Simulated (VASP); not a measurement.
# C (Fd-3m) in VASP: notebook

The runs below take C through relaxation of cell and atoms, with PBE.

All numbers are computed with VASP 6.6.1; they aren't measurements. Logs are shortened: lines on timing, memory, paths and dates and some standing lists are left out, and cuts for length are marked.

**1. The cell of the first run**

Symmetry: Fd-3m, No. 227, cubic system. The conventional cell has a = 3.556 Å, b = 3.556 Å, c = 3.556 Å, α = 90.00°, β = 90.00°, γ = 90.00°. Within 2.1 Å of C (site symmetry -43m) lie 4 C at 1.54 Å.

**2. Relaxation of cell and atoms, PBE, target pressure 8 GPa, at which the enthalpy is minimised**

The input, INCAR:

```
SYSTEM = C
ALGO     = Normal         ! electronic algorithm
EDIFF    = 1E-7           ! SCF threshold, eV
EDIFFG   = -0.004         ! ionic threshold
ENCUT    = 600            ! plane-wave cutoff, eV
GGA      = PE             ! functional
GGA_COMPAT= .FALSE.      
IBRION   = 2              ! ionic algorithm
ISIF     = 3              ! what is computed and relaxed
ISMEAR   = 0              ! smearing method
LASPH    = .TRUE.         ! aspherical terms in the spheres
LCHARG   = .FALSE.        ! write CHGCAR
LREAL    = .FALSE.        ! projectors in reciprocal space
LWAVE    = .FALSE.        ! write WAVECAR
NELM     = 120            ! most SCF steps
NELMIN   = 4            
NSW      = 70             ! ionic steps
PREC     = Accurate       ! precision mode
PSTRESS  = 80.0         
SIGMA    = 0.02           ! smearing width, eV
```

The input, KPOINTS:

```
k-points
0
G
  24 24 24
  0 0 0
```

The input, POSCAR:

```
C
1.0
    0.0000000000      1.7777667004      1.7777667004
    1.7777667004      0.0000000000      1.7777667004
    1.7777667004      1.7777667004      0.0000000000
C
2
Direct
    0.0000000000      0.0000000000      0.0000000000
    0.2500000000      0.2500000000      0.2500000000
```

Potentials or basis: VASP PAW PBE potentials, release 64 (C).

Run with:

```console
$ cat potpaw_PBE.64/C/POTCAR > POTCAR
$ mpirun -np 1 vasp_std > vasp.out
```

OUTCAR:

```text
SYSTEM = C
   EDIFF = 1E-7
   EDIFFG = -0.004
   ENCUT = 600
   GGA = PE
   IBRION = 2
   ISIF = 3
   ISMEAR = 0
   LASPH = .TRUE.
   LREAL = .FALSE.
   NELM = 120
   NELMIN = 4
   NSW = 70
   PREC = Accurate
   PSTRESS = 80.0

 ion  position               nearest neighbor table
   1  0.000  0.000  0.000-   2 1.54   2 1.54   2 1.54   2 1.54
   2  0.250  0.250  0.250-   1 1.54   1 1.54   1 1.54   1 1.54

  LATTYP: Found a face centered cubic cell.
 ALAT       =     3.5555334008

  Lattice vectors:

 A1 = (   0.0000000000,   1.7777667004,   1.7777667004)
 A2 = (   1.7777667004,   0.0000000000,   1.7777667004)
 A3 = (   1.7777667004,   1.7777667004,   0.0000000000)

Analysis of symmetry for initial positions (statically):
=====================================================================
 Subroutine PRICEL returns:
 Original cell was already a primitive cell.

 Routine SETGRP: Setting up the symmetry group for a
 face centered cubic supercell.

 Subroutine GETGRP returns: Found 48 space group operations
 (whereof 24 operations were pure point group operations)
 out of a pool of 48 trial point group operations.

The static configuration has the point symmetry T_d .
 The point group associated with its full space group is O_h .

Analysis of symmetry for dynamics (positions and initial velocities):
=====================================================================
 Subroutine PRICEL returns:
 Original cell was already a primitive cell.

 Routine SETGRP: Setting up the symmetry group for a
 face centered cubic supercell.

 Subroutine GETGRP returns: Found 48 space group operations
 (whereof 24 operations were pure point group operations)
 out of a pool of 48 trial point group operations.

The dynamic configuration has the point symmetry T_d .
 The point group associated with its full space group is O_h .

 Subroutine INISYM returns: Found 48 space group operations
 (whereof 24 operations are pure point group operations),
 and found     1 'primitive' translations

----------------------------------------------------------------------------------------

                                     Primitive cell

  volume of cell :      11.2371

  direct lattice vectors                    reciprocal lattice vectors
     0.000000000  1.777766700  1.777766700    -0.281251752  0.281251752  0.281251752
     1.777766700  0.000000000  1.777766700     0.281251752 -0.281251752  0.281251752
     1.777766700  1.777766700  0.000000000     0.281251752  0.281251752 -0.281251752

  length of vectors
     2.514141778  2.514141778  2.514141778     0.487142325  0.487142325  0.487142325

  position of ions in fractional coordinates (direct lattice)
     0.000000000  0.000000000  0.000000000
     0.250000000  0.250000000  0.250000000

  ion indices of the primitive-cell ions
   primitive index   ion index
                 1           1
                 2           2

----------------------------------------------------------------------------------------

 KPOINTS: k-points

Automatic generation of k-mesh.
 Grid dimensions read from file:
 generate k-points for:   24   24   24

 Generating k-lattice:

  Cartesian coordinates                     Fractional coordinates (reciprocal lattice)
    -0.011718823  0.011718823  0.011718823     0.041666667  0.000000000  0.000000000
     0.011718823 -0.011718823  0.011718823     0.000000000  0.041666667  0.000000000
     0.011718823  0.011718823 -0.011718823     0.000000000  0.000000000  0.041666667

  Length of vectors
     0.020297597  0.020297597  0.020297597

  Shift w.r.t. Gamma in fractional coordinates (k-lattice)
     0.000000000  0.000000000  0.000000000

 Subroutine IBZKPT returns following result:
 ===========================================

 Found    413 irreducible k-points:

 Following reciprocal coordinates:
            Coordinates               Weight
  0.000000  0.000000  0.000000      1.000000
  0.041667  0.000000  0.000000      8.000000
  0.083333  0.000000  0.000000      8.000000
  0.125000  0.000000  0.000000      8.000000
  0.166667  0.000000  0.000000      8.000000
  0.208333  0.000000  0.000000      8.000000
[... 16 lines left out ...]
  0.416667  0.041667  0.000000     24.000000
  0.458333  0.041667  0.000000     24.000000
 [... further k-points ...]
   k-points           NKPTS =    413   k-points in BZ     NKDIM =    413   number of bands    NBANDS=      8
   number of dos      NEDOS =    301   number of ions     NIONS =      2
   total plane-waves  NPLWV =   8000
   dimension x,y,z NGX =    20 NGY =   20 NGZ =   20
   dimension x,y,z NGXF=    40 NGYF=   40 NGZF=   40
   ions per type =               2
   NGX,Y,Z   is equivalent  to a cutoff of  13.22, 13.22, 13.22 a.u.
   NGXF,Y,Z  is equivalent  to a cutoff of  26.45, 26.45, 26.45 a.u.
 SYSTEM =  C
   PREC   = accura    normal or accurate (medium, high low for compatibility)
   ISTART =      0    job   : 0-new  1-cont  2-samecut
   ICHARG =      2    charge: 1-file 2-atom 10-const
   ISPIN  =      1    spin polarized calculation?
   LNONCOLLINEAR =      F non collinear calculations
   LSORBIT =      F    spin-orbit coupling
   LASPH  =      T    aspherical Exc in radial PAW
   ENCUT  =  600.0 eV  44.10 Ry    6.64 a.u.   5.02  5.02  5.02*2*pi/ulx,y,z
   NELM   =    120;   NELMIN=  4; NELMDL= -5     # of ELM steps
   EDIFF  = 0.1E-06   stopping-criterion for ELM
   LREAL  =      F    real-space projection
   EDIFFG = -.4E-02   stopping-criterion for IOM
   NSW    =     70    number of steps for IOM
   IBRION =      2    ionic relax: 0-MD 1-quasi-New 2-CG
   NFREE  =      1    steps in history (QN), initial steepest desc. (CG)
   ISIF   =      3    stress and relaxation
   ISYM   =      2    0-nonsym 1-usesym 2-fastsym
   POTIM  = 0.5000    time-step for ionic-motion
   TEBEG  =    0.0;   TEEND  =   0.0 temperature during run
   PSTRESS=   80.0 pullay stress
   NELECT =       8.0000    total number of electrons
   NUPDOWN=      -1.0000    fix difference up-down
   EMIN   =  10.00;   EMAX   =-10.00  energy-range for DOS
   EFERMI =   0.00;   METHOD = LEGACY
   ISMEAR =     0;   SIGMA  =   0.02  broadening in eV -4-tet -1-fermi 0-gaus
   EFERMI_NEDOS =   21; number of points for ismear=-14 and -15
   IALGO  =     38    algorithm
   IMIX   =      4    mixing-type and parameters
     AMIX     =   0.40;   BMIX     =  1.00
     AMIX_MAG =   1.60;   BMIX_MAG =  1.00
  volume/ion in A,a.u.               =       5.62        37.92
  Fermi-wavevector in a.u.,A,eV,Ry     =   1.461796  2.762394 29.073570  2.136847
  Thomas-Fermi vector in A             =   2.578085
   LORBIT       =      0    0 simple, 1 ext, 2 COOP (PROOUT), +10 PAW based schemes
   GGA     = PE    functional components
   LHFCALC =     F    Hartree Fock is set to
   AEXX    =    0.0000 exact exchange contribution
   IVDW    =     0    specifies the selected vdW correction
   LEPSILON=     F    determine dielectric tensor
   LRPA    =     F    only Hartree local field effects (RPA)
 conjugate gradient relaxation of ions
 non-spin polarized calculation
 Gauss-broadening in eV      SIGMA  =   0.02
  energy-cutoff  :      600.00
  volume of cell :       11.24
 maximum number of plane-waves:       388
   NGX =  9   NGY =  9   NGZ =  9

--------------------------------------- Ionic step        1  -------------------------------------------

 number of electron       7.9999999 magnetization

 Free energy of the ion-electron system (eV)
  ---------------------------------------------------
  ext. energy  EPLUGINS =         0.00000000
  ---------------------------------------------------
  free energy    TOTEN  =       -18.18700773 eV

  energy without entropy =      -18.18700773  energy(sigma->0) =      -18.18700773

 E-fermi :   9.9495     XC(G=0): -13.2982

 val. band max:        9.8655561684   @ k =   0.0000   0.0000   0.0000
 cond. band min:      14.0191144051   @ k =   0.3750   0.3750   0.0000
 fundamental gap:      4.1535582368
 Fermi energy:         9.9495311586

 k-point     1 :       0.0000    0.0000    0.0000
  band No.  band energies     occupation
      1     -11.7382      2.00000
      2       9.8656      2.00000
      3       9.8656      2.00000
      4       9.8656      2.00000
      5      15.4818      0.00000
      6      15.4818      0.00000
      7      15.4818      0.00000
      8      23.4139      0.00000

 k-point     2 :       0.0417    0.0000    0.0000
  band No.  band energies     occupation
      1     -11.6899      2.00000
      2       9.5199      2.00000
      3       9.7777      2.00000
      4       9.7777      2.00000
      5      15.5963      0.00000
      6      15.5963      0.00000
      7      15.6986      0.00000
      8      23.4534      0.00000
[... 309 lines left out ...]
  FREE ENERGIE OF THE ION-ELECTRON SYSTEM (eV)
  ---------------------------------------------------
  free  energy   TOTEN  =       -18.1811752515 eV

  energy  without entropy=      -18.1811752515  energy(sigma->0) =      -18.18117525

  enthalpy is  TOTEN    =       -17.6256885379 eV   P V=        0.5554867136

--------------------------------------- Ionic step        3  -------------------------------------------

 number of electron       7.9999999 magnetization

 Free energy of the ion-electron system (eV)
  ---------------------------------------------------
  ext. energy  EPLUGINS =         0.00000000
  ---------------------------------------------------
  free energy    TOTEN  =       -18.18488732 eV

  energy without entropy =      -18.18488732  energy(sigma->0) =      -18.18488732

 E-fermi :  10.0243     XC(G=0): -13.3199

 val. band max:        9.9286267874   @ k =   0.0000   0.0000   0.0000
 cond. band min:      14.0916715872   @ k =   0.3750   0.3750   0.0000
 fundamental gap:      4.1630447998
 Fermi energy:        10.0243124926

 k-point     1 :       0.0000    0.0000    0.0000
  band No.  band energies     occupation
      1     -11.7337      2.00000
      2       9.9286      2.00000
      3       9.9286      2.00000
      4       9.9286      2.00000
      5      15.5568      0.00000
      6      15.5568      0.00000
      7      15.5568      0.00000
      8      23.5769      0.00000

 k-point     2 :       0.0417    0.0000    0.0000
  band No.  band energies     occupation
      1     -11.6853      2.00000
      2       9.5817      2.00000
      3       9.8403      2.00000
      4       9.8403      2.00000
      5      15.6718      0.00000
      6      15.6718      0.00000
      7      15.7751      0.00000
      8      23.6155      0.00000
[... 264 lines left out ...]
 POSITION                                       TOTAL-FORCE (eV/Angst)
 -----------------------------------------------------------------------------------
      0.00000      0.00000      0.00000        -0.000000     -0.000000     -0.000000
      0.88760      0.88760      0.88760         0.000000      0.000000      0.000000
 -----------------------------------------------------------------------------------
    total drift:                                0.000000      0.000000      0.000000

  FREE ENERGIE OF THE ION-ELECTRON SYSTEM (eV)
  ---------------------------------------------------
  free  energy   TOTEN  =       -18.1848873182 eV

  energy  without entropy=      -18.1848873182  energy(sigma->0) =      -18.18488732

  enthalpy is  TOTEN    =       -17.6262170305 eV   P V=        0.5586702877

 reached required accuracy - stopping structural energy minimisation
```

It took 98 s on 1 thread of Intel Xeon (Emerald Rapids), shared host; peak memory 0.14 GiB.

Results:

```yaml
Free_energy: -18.1849 eV
Relaxed_volume: 5.59 Å³/atom
Relaxed_cell: a = 2.511 Å, b = 2.511 Å, c = 2.511 Å, α = 60.00°, β = 60.00°, γ = 60.00°
Space_group_after_relaxing_to_0.1_Å: Fd-3m (No. 227)
Energy_change_on_relaxing_the_run_minimises_the_enthalpy: +1.1 meV/atom
Ionic_steps: 3
Pressure_after_relaxing: 8.0 GPa
Band_gap_on_the_k_mesh: 4.16 eV (least direct gap 5.63 eV)
```

Step by step:
```csv
step,energy change (eV),largest force (eV/Å),pressure (GPa),volume (Å³)
1,0.0000,0.0000,6.03,11.24
2,0.0058,0.0000,10.67,11.12
3,0.0021,0.0000,8.01,11.19
```

Final structure:
```cif
data_structure
_symmetry_space_group_name_H-M 'P 1'
_symmetry_Int_Tables_number 1
_cell_length_a 2.5105
_cell_length_b 2.5105
_cell_length_c 2.5105
_cell_angle_alpha 60.000
_cell_angle_beta 60.000
_cell_angle_gamma 60.000
_cell_volume 11.19
loop_
_atom_site_label
_atom_site_type_symbol
_atom_site_fract_x
_atom_site_fract_y
_atom_site_fract_z
_atom_site_occupancy
C1 C 0.00000 0.00000 0.00000 1
C2 C 0.25000 0.25000 0.25000 1
```

Levels at points of the mesh, in eV from the valence-band top:
```
           k point  band 2  band 3  band 4  band 5  band 6  band 7
(0.00, 0.00, 0.00)    0.00    0.00    0.00    5.63    5.63    5.63
(0.50, 0.00, 0.00)  -13.53   -2.84   -2.84    8.52    8.52    9.04
(0.50, 0.50, 0.00)  -12.86   -6.38   -6.38    4.79    4.79   17.01
```

Caveat: the cell is relaxed towards a set pressure, so the run minimises the enthalpy, not the energy. A k mesh can miss the band edges.

**3. Relaxation of cell and atoms, PBE, target pressure 4 GPa, at which the enthalpy is minimised**

This run uses another cell than the first one, of 5.64 Å³/atom.

The input, INCAR:

```
SYSTEM = C
PREC = Accurate
ENCUT = 600
EDIFF = 1E-7
ISMEAR = 0
SIGMA = 0.02
LREAL = .FALSE.
LASPH = .TRUE.
NELM = 120
ALGO = Normal
ISIF = 3
LWAVE = .FALSE.
LCHARG = .FALSE.
GGA = PE
IBRION = 2
NSW = 70
EDIFFG = -0.004
PSTRESS = 40.0
GGA_COMPAT = .FALSE.
NELMIN = 4
```

The input, KPOINTS:

```
regular mesh
0
G
  24 24 24
  0 0 0
```

The input, POSCAR:

```
C
1.0
    0.0000000000      1.7803937478      1.7803937478
    1.7803937478      0.0000000000      1.7803937478
    1.7803937478      1.7803937478      0.0000000000
C
2
Direct
    0.0000000000      0.0000000000      0.0000000000
    0.2500000000      0.2500000000      0.2500000000
```

Potentials or basis: VASP PAW PBE potentials, release 64 (C).

Run with:

```console
$ cat potpaw_PBE.64/C/POTCAR > POTCAR
$ mpirun -np 1 vasp_std > vasp.out
```

Wall time 35 s (1 thread of Intel Xeon 8481C, shared host); peak memory 0.15 GiB.

It converged, with:

```yaml
Free_energy: -18.1888 eV
Pressure_after_relaxing: 4.0 GPa
Band_gap_on_the_k_mesh: 4.14 eV (least direct gap 5.60 eV)
```

Final structure:
```cif
data_structure
_symmetry_space_group_name_H-M 'P 1'
_symmetry_Int_Tables_number 1
_cell_length_a 2.5179
_cell_length_b 2.5179
_cell_length_c 2.5179
_cell_angle_alpha 60.000
_cell_angle_beta 60.000
_cell_angle_gamma 60.000
_cell_volume 11.29
loop_
_atom_site_label
_atom_site_type_symbol
_atom_site_fract_x
_atom_site_fract_y
_atom_site_fract_z
_atom_site_occupancy
C1 C 0.00000 0.00000 0.00000 1
C2 C 0.25000 0.25000 0.25000 1
```

Levels at points of the mesh, in eV from the valence-band top:
```csv
k point,band 1,band 2,band 3,band 4,band 5,band 6,band 7,band 8
"(0.00, 0.00, 0.00)",-21.54,0.00,0.00,0.00,5.60,5.60,5.60,13.45
"(0.50, 0.00, 0.00)",-15.74,-13.43,-2.81,-2.81,8.48,8.48,8.92,15.74
"(0.50, 0.50, 0.00)",-12.80,-12.80,-6.33,-6.33,4.77,4.77,16.88,16.88
```

Caveat: the relaxation stopped at its first step, so nothing moved; the cell is relaxed towards a set pressure, so the run minimises the enthalpy, not the energy. A k mesh can miss the band edges.
